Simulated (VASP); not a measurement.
# CoO (R3m) in VASP: further runs, part 3 of 3

VASP 6.6.1. Earlier steps stand in the parts before.

## Step 6: Single point, PBE, collinear spin, ferromagnetic start

Input file INCAR:

```
PREC = Accurate
ENCUT = 520
EDIFF = 1E-6
ISMEAR = -1
SIGMA = 0.05
LREAL = False
LASPH = True
NELM = 150
ALGO = Normal
ISIF = 2
LWAVE = False
LCHARG = True
ISPIN = 2
MAGMOM = 1 0
LORBIT = 11
NUPDOWN = 1.0
LMAXMIX = 4
GGA = PE
LELF = True
LVHAR = True
NBANDS = 18
```

Input file KPOINTS:

```
regular mesh
0
Gamma
  9 9 9
```

Input file POSCAR:

```
CoO
1.0
    1.6022198417      0.9250420569      2.5664708903
   -1.6022198417      0.9250420569      2.5664708903
    0.0000000000     -1.8500841138      2.5664708903
Co O
1 1
Direct
    0.9989783200      0.9989783200      0.9989783200
    0.7510210300      0.7510210300      0.7510210300
```

Potentials or basis: VASP PAW PBE potentials, release 64 (Co, O).

Launch:

```bash
$ cat potpaw_PBE.64/Co/POTCAR potpaw_PBE.64/O/POTCAR > POTCAR
$ mpirun -np 1 vasp_std > vasp.out
```

OUTCAR:

```text
PREC = Accurate
   ENCUT = 520
   EDIFF = 1E-6
   ISMEAR = -1
   LREAL = False
   LASPH = True
   NELM = 150
   ISIF = 2
   ISPIN = 2
   LORBIT = 11
   NUPDOWN = 1.0
   GGA = PE

 ion  position               nearest neighbor table
   1  0.999  0.999  0.999-   2 1.91   2 1.96   2 1.96   2 1.96
   2  0.751  0.751  0.751-   1 1.91   1 1.96   1 1.96   1 1.96

  LATTYP: Found a trigonal (rhomboedric) cell.
 ALAT       =     3.1637926700
 COS(alpha) =     0.4870699110

  Lattice vectors:

 A1 = (   1.6022198417,   0.9250420569,   2.5664708903)
 A2 = (  -1.6022198417,   0.9250420569,   2.5664708903)
 A3 = (   0.0000000000,  -1.8500841138,   2.5664708903)

Analysis of symmetry for initial positions (statically):
=====================================================================
 Subroutine PRICEL returns:
 Original cell was already a primitive cell.

 Routine SETGRP: Setting up the symmetry group for a
 trigonal (rhombohedral) supercell.

 Subroutine GETGRP returns: Found  6 space group operations
 (whereof  6 operations were pure point group operations)
 out of a pool of 12 trial point group operations.

The static configuration has the point symmetry C_3v.

Analysis of symmetry for dynamics (positions and initial velocities):
=====================================================================
 Subroutine PRICEL returns:
 Original cell was already a primitive cell.

 Routine SETGRP: Setting up the symmetry group for a
 trigonal (rhombohedral) supercell.

 Subroutine GETGRP returns: Found  6 space group operations
 (whereof  6 operations were pure point group operations)
 out of a pool of 12 trial point group operations.

The dynamic configuration has the point symmetry C_3v.

Analysis of structural, dynamic, and magnetic symmetry:
=====================================================================
 Subroutine PRICEL returns:
 Original cell was already a primitive cell.

 Routine SETGRP: Setting up the symmetry group for a
 trigonal (rhombohedral) supercell.

 Subroutine GETGRP returns: Found  6 space group operations
 (whereof  6 operations were pure point group operations)
 out of a pool of 12 trial point group operations.

The overall configuration has the point symmetry C_3v.

 Subroutine INISYM returns: Found  6 space group operations
 (whereof  6 operations are pure point group operations),
 and found     1 'primitive' translations

----------------------------------------------------------------------------------------

                                     Primitive cell

  volume of cell :      22.8229

  direct lattice vectors                    reciprocal lattice vectors
     1.602219842  0.925042057  2.566470890     0.312067038  0.180171988  0.129880037
    -1.602219842  0.925042057  2.566470890    -0.312067038  0.180171988  0.129880037
     0.000000000 -1.850084114  2.566470890     0.000000000 -0.360343977  0.129880037

  length of vectors
     3.163792670  3.163792670  3.163792670     0.383036037  0.383036037  0.383036037

  position of ions in fractional coordinates (direct lattice)
     0.998978320  0.998978320  0.998978320
     0.751021030  0.751021030  0.751021030

  ion indices of the primitive-cell ions
   primitive index   ion index
                 1           1
                 2           2

[... 58 lines left out ...]
   ions per type =               1   1
   NGX,Y,Z   is equivalent  to a cutoff of  12.61, 12.61, 12.61 a.u.
   NGXF,Y,Z  is equivalent  to a cutoff of  25.22, 25.22, 25.22 a.u.
 SYSTEM =  unknown system
   PREC   = accura    normal or accurate (medium, high low for compatibility)
   ISTART =      0    job   : 0-new  1-cont  2-samecut
   ICHARG =      2    charge: 1-file 2-atom 10-const
   ISPIN  =      2    spin polarized calculation?
   LNONCOLLINEAR =      F non collinear calculations
   LSORBIT =      F    spin-orbit coupling
   LASPH  =      T    aspherical Exc in radial PAW
   ENCUT  =  520.0 eV  38.22 Ry    6.18 a.u.   5.88  5.88  5.88*2*pi/ulx,y,z
   NELM   =    150;   NELMIN=  2; NELMDL= -5     # of ELM steps
   EDIFF  = 0.1E-05   stopping-criterion for ELM
   LREAL  =      F    real-space projection
   EDIFFG = 0.1E-04   stopping-criterion for IOM
   NSW    =      0    number of steps for IOM
   IBRION =     -1    ionic relax: 0-MD 1-quasi-New 2-CG
   NFREE  =      0    steps in history (QN), initial steepest desc. (CG)
   ISIF   =      2    stress and relaxation
   ISYM   =      2    0-nonsym 1-usesym 2-fastsym
   POTIM  = 0.5000    time-step for ionic-motion
   TEBEG  =    0.0;   TEEND  =   0.0 temperature during run
   PSTRESS=    0.0 pullay stress
   NELECT =      15.0000    total number of electrons
   NUPDOWN=       1.0000    fix difference up-down
   EMIN   =  10.00;   EMAX   =-10.00  energy-range for DOS
   EFERMI =   0.00;   METHOD = LEGACY
   ISMEAR =    -1;   SIGMA  =   0.05  broadening in eV -4-tet -1-fermi 0-gaus
   EFERMI_NEDOS =   21; number of points for ismear=-14 and -15
   IALGO  =     38    algorithm
   IMIX   =      4    mixing-type and parameters
     AMIX     =   0.40;   BMIX     =  1.00
     AMIX_MAG =   1.60;   BMIX_MAG =  1.00
  volume/ion in A,a.u.               =      11.41        77.01
  Fermi-wavevector in a.u.,A,eV,Ry     =   1.423360  2.689761 27.564786  2.025955
  Thomas-Fermi vector in A             =   2.543966
   LORBIT       =     11    0 simple, 1 ext, 2 COOP (PROOUT), +10 PAW based schemes
   GGA     = PE    functional components
   LHFCALC =     F    Hartree Fock is set to
   AEXX    =    0.0000 exact exchange contribution
   IVDW    =     0    specifies the selected vdW correction
   LEPSILON=     F    determine dielectric tensor
   LRPA    =     F    only Hartree local field effects (RPA)
 spin polarized calculation
  energy-cutoff  :      520.00
  volume of cell :       22.82
 maximum number of plane-waves:       624
   NGX = 11   NGY = 11   NGZ = 11

 number of electron      15.0000010 magnetization       1.0000001

 Free energy of the ion-electron system (eV)
  ---------------------------------------------------
  ext. energy  EPLUGINS =         0.00000000
  ---------------------------------------------------
  free energy    TOTEN  =       -13.10077902 eV

  energy without entropy =      -13.07091256  energy(sigma->0) =      -13.08584579

 E-fermi :   6.3217     XC(G=0): -11.2605

 val. band max:        6.3211196831   @ k =   0.3333   0.1111   0.0000
 cond. band min:       5.9264992595   @ k =  -0.4444   0.1111   0.1111
 fundamental gap:     -0.3946204236
 Fermi energy:         5.9262254021

 spin component 1

 k-point     1 :       0.0000    0.0000    0.0000
  band No.  band energies     occupation
      1     -14.1801      1.00000
      2       0.0373      1.00000
      3       0.0969      1.00000
      4       0.0969      1.00000
      5       4.5283      1.00000
      6       4.5283      1.00000
[... 493 lines left out ...]
     17      34.4964      0.00000
     18      34.5923      0.00000

 [... further k-points ...]

 spin component 2

 k-point     1 :       0.0000    0.0000    0.0000
  band No.  band energies     occupation
      1     -14.0799      1.00000
      2       0.4030      1.00000
      3       0.4927      1.00000
      4       0.4927      1.00000
      5       5.0955      1.00000
      6       5.0955      1.00000
[... 493 lines left out ...]
     17      34.6798      0.00000
     18      34.7672      0.00000

 [... further k-points ...]
[... 5 lines left out ...]
  --------------------------------------------------------------------------------------
  -------------------------------------------------------------------------------------
  Total       -1.9078531     -1.9078531     -1.5116251      0.0000000      0.0000000      0.0000000
  in kB     -133.9319947   -133.9319947   -106.1166446      0.0000000      0.0000000      0.0000000
  external PRESSURE =    -124.6602113 kB  Pullay stress =       0.0000000 kB

 VOLUME and BASIS-vectors are now :
 -----------------------------------------------------------------------------
  energy-cutoff  :      520.00
  volume of cell :       22.82
      direct lattice vectors                 reciprocal lattice vectors
     1.602219842  0.925042057  2.566470890     0.312067038  0.180171988  0.129880037
    -1.602219842  0.925042057  2.566470890    -0.312067038  0.180171988  0.129880037
     0.000000000 -1.850084114  2.566470890     0.000000000 -0.360343977  0.129880037

 POSITION                                       TOTAL-FORCE (eV/Angst)
 -----------------------------------------------------------------------------------
      0.00000      0.00000      7.69155         0.000000      0.000000      0.202515
      0.00000      0.00000      5.78242         0.000000      0.000000     -0.202515
 -----------------------------------------------------------------------------------
    total drift:                               -0.000000      0.000000      0.000010

  FREE ENERGIE OF THE ION-ELECTRON SYSTEM (eV)
  ---------------------------------------------------
  free  energy   TOTEN  =       -13.1007790243 eV

  energy  without entropy=      -13.0709125578  energy(sigma->0) =      -13.08584579

 total charge

# of ion       s       p       d       tot
------------------------------------------
    1        0.333   0.430   7.292   8.056
    2        1.560   3.385   0.000   4.945
--------------------------------------------------
tot          1.893   3.815   7.292  13.001

 magnetization (x)

# of ion       s       p       d       tot
------------------------------------------
    1        0.005   0.015   0.915   0.935
    2        0.008   0.045   0.000   0.053
--------------------------------------------------
tot          0.013   0.060   0.915   0.988
```

stdout:

```text
POSCAR found type information on POSCAR CoO
 POSCAR found :  2 types and       2 ions
 scaLAPACK will be used
 LDA part: xc-table for (Slater+PW92), standard interpolation
 POSCAR, INCAR and KPOINTS ok, starting setup
 FFT: planning ... GRIDC
 FFT: planning ... GRID_SOFT
 FFT: planning ... GRID
 WAVECAR not read
 entering main loop
```

Wall time 36 s (1 thread of Intel Xeon Platinum 8488C (Sapphire Rapids), shared host); peak memory 0.18 GiB.

Results:

```yaml
Free_energy: -13.1008 eV
Pressure: -12.5 GPa
Largest_force: 0.203 eV/Å
Net_moment: 1.00 μB per cell
Site_moments: Co +0.94; O +0.05 μB
Valence_electrons_inside_the_program's_atomic_spheres: Co 8.06; O 4.95
```

Forces on the atoms (eV/Å):
```
Co   0.000  0.000  0.203
O    0.000  0.000 -0.203
```

Caveat: the total moment is fixed, so each spin has its own Fermi level; a cell with one magnetic atom can't hold antiferromagnetic order, which such compounds often take.

## Step 7: Summary

```csv
level,spin,fixed moment (μB),k mesh,pressure (GPa),moment (μB),largest force (eV/Å)
PBEsol,"collinear, ferromagnetic start",-,6 × 6 × 6,-8.5,2.73,0.22
r2SCAN,"collinear, ferromagnetic start",-,6 × 6 × 6,3.8,2.99,0.36
PBE,"collinear, zero start",0.0,9 × 9 × 9,-13.8,0.00,0.21
PBE,"collinear, ferromagnetic start",0.5,9 × 9 × 9,-13.5,0.50,0.20
PBE,"collinear, ferromagnetic start",1.0,9 × 9 × 9,-12.5,1.00,0.20
```

Alike in all rows: task single point; potentials or basis VASP PAW PBE potentials, release 64 (Co, O); cell as given; cutoff (eV) 520; smearing fermi-dirac 0.05 eV.

Caveats: some runs use coarse meshes; a cell with one magnetic atom can't hold antiferromagnetic order, which such compounds often take (some runs); the total moment is fixed, so each spin has its own Fermi level (some runs); the PAW data sets were made with another functional, which shifts forces and pressure a little (some runs); semilocal functionals often make such compounds metallic where correlation or magnetic order opens a gap, which also shifts bond lengths (some runs).

Total energies depend on the potentials used, so only differences within one code and one set of settings carry meaning.
